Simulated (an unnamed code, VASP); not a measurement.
## Two plane-wave programs on HfBiBr2

```xyz
4
Lattice="5.5452 0.0000 0.0000 0.0000 5.5452 0.0000 0.0000 0.0000 3.4360" Properties=species:S:1:pos:R:3 pbc="T T T"
Hf    0.0000    0.0000    0.0000
Bi    2.7726    2.7726    1.7180
Br    2.7726    0.0000    0.0000
Br    0.0000    2.7726    0.0000
```

Alike in both runs: functional PBE; k mesh 4 × 4 × 6; occupations gaussian, width 0.1 eV; no spin polarisation.

The unnamed code relaxed the structure, and its values are those at the end. VASP's run is a single point on that final structure, the one shown.

|  | VASP | unnamed code |
| --- | --- | --- |
| version | VASP 6.6.1 | unnamed code |
| potentials or method | VASP PAW PBE potentials, release 64 (Hf_pv, Bi_d, Br) | scalar-relativistic, plane waves, PAW |
| plane-wave cutoff (eV) | 520 | 420 |
| valence electrons in the cell | 39 | 55 |

```csv
,VASP,unnamed code,unnamed code less VASP
gap on the k mesh at the Fermi level (eV),none,none,-
pressure (GPa),-0.2,0.0,+0.22
```

A gap of «none» marks a metal or a gap that the smearing closes. The functional is the same, so the differences come from potentials, cutoffs and numerics. VASP's potentials hold 39 valence electrons a cell and the unnamed code's 55, so a difference there can come from the potentials and not from the codes.

Neither program's run includes spin-orbit coupling.

How long it took:

|  | unnamed code | VASP |
| --- | --- | --- |
| wall time | 73 s | not given |
| run on | 1 thread | 1 core |
| processor | Arm Neoverse V1 | Intel Xeon Platinum 8559C (Emerald Rapids) |
| launch command | `dft run input.yaml --threads 1 --pin off --max-ram 2048MiB --backend cpu --events-out ev --progress --plain --runs-dir out` | `mpirun -np 1 vasp_std > vasp.out` |

Each time is that of a single run on a shared host, so it is rough. The unnamed code's time covers its whole relaxation, of 12 steps. The unnamed code was a development build. These times show the scale of the cost.
